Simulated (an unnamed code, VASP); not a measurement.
# Two plane-wave programs on ZrTi3N4

```
CELL_PARAMETERS angstrom
3.00156 0.00000 0.00000
-1.50078 2.59943 0.00000
0.00000 0.00000 10.49107
ATOMIC_POSITIONS crystal
Zr 0.66667 0.33333 0.50000
Ti 0.33333 0.66667 0.75668
Ti 0.33333 0.66667 0.24332
Ti 0.66667 0.33333 0.00000
N 0.00000 0.00000 0.63566
N 0.00000 0.00000 0.12146
N 0.00000 0.00000 0.87854
N 0.00000 0.00000 0.36434
```

Alike in both runs: task relaxation of cell and atoms; functional PBE; k mesh 12 × 12 × 4; occupations gaussian, width 0.1 eV; no spin polarisation.

|  | VASP | unnamed code |
| --- | --- | --- |
| version | VASP 6.6.1 | unnamed code |
| potentials or method | VASP PAW PBE potentials, release 64 (Zr_sv, Ti_sv, N) | scalar-relativistic, plane waves, PAW |
| plane-wave cutoff (eV) | 600 | 420 |
| valence electrons in the cell | 68 | 68 |

```tsv
	VASP	unnamed code	unnamed code less VASP
gap on the k mesh at the Fermi level, each at its own relaxed structure (eV)	none	none	-
relaxed volume (Å³/atom)	10.25	10.23	-0.013
relaxed length of the cell vector where the two differ most in proportion (Å)	3.009	3.008	-0.0013
```

A gap of «none» marks a metal or a gap that the smearing closes.

Time and hardware:

- unnamed code: 84 s of wall time on 1 thread of an Intel Xeon Platinum 8259CL (Skylake/Cascade Lake), started by `dft run input.yaml --threads 1 --pin off --max-ram 2560MiB --backend cpu --events-out ev --progress --plain --runs-dir out`.

Each time is that of a single run on a shared host, so it is rough. The unnamed code's time covers its whole relaxation, of 5 steps. The unnamed code was a development build.
